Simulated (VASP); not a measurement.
Wanted: the native input for a VASP 6.6.1 run.

| Property | Result |
| --- | --- |
| Task | relaxation of cell and atoms |
| Functional | PBE |
| Potentials or basis | VASP PAW PBE potentials, release 64 (Zr_sv, C) |
| Cutoff | 600 eV |
| k mesh | 10 × 10 × 10 |
| Occupations | gaussian, width 0.1 eV |
| Spin | no spin polarisation |
| Dipole correction | no |
| Further INCAR settings | ALGO = Normal; EDIFF = 1e-07; IBRION = 2; EDIFFG = -0.02; NSW = 80; ISIF = 3 |

The structure of ZrC lies in POSCAR:

```
ZrC
1.0
    0.0000000000      2.3650000000      2.3650000000
    2.3650000000      0.0000000000      2.3650000000
    2.3650000000      2.3650000000      0.0000000000
Zr C
1 1
Direct
    0.5000000000      0.5000000000      0.5000000000
    0.0000000000      0.0000000000      0.0000000000
```

The input as run:

INCAR

```
SYSTEM = ZrC
  PREC = Accurate
  ENCUT = 600
  EDIFF = 1E-7
  ISMEAR = 0
  SIGMA = 0.1
  LREAL = .FALSE.
  LASPH = .TRUE.
  NELM = 120
  ALGO = Normal
  ISIF = 3
  LWAVE = .FALSE.
  LCHARG = .FALSE.
  GGA = PE
  IBRION = 2
  NSW = 80
  EDIFFG = -0.02
  GGA_COMPAT = .FALSE.
  NELMIN = 4
```

KPOINTS

```
Automatic mesh
0
G
  10 10 10
  0 0 0
```

Potentials or basis: VASP PAW PBE potentials, release 64 (Zr_sv, C).

The run is started by

```sh
$ cat potpaw_PBE.64/Zr_sv/POTCAR potpaw_PBE.64/C/POTCAR > POTCAR
$ mpirun -np 1 vasp_std > vasp.out
```

Results of the run:

```json
{
  "Relaxed volume": "13.06 Å³/atom",
  "Relaxed cell": "a = 3.330 Å, b = 3.330 Å, c = 3.330 Å, α = 60.00°, β = 60.00°, γ = 60.00°",
  "Space group after relaxing (to 0.1 Å)": "Fm-3m (No. 225)",
  "Energy gained by relaxing": "1.5 meV/atom",
  "Ionic steps": "3",
  "Pressure after relaxing": "0.0 GPa",
  "Band gap on the k mesh": "zero (bands 8 and 9 overlap by 1.26 eV)"
}
```

Run time: 48 s on 1 thread of Intel Xeon 8481C, on a shared host, peak memory 0.18 GiB.
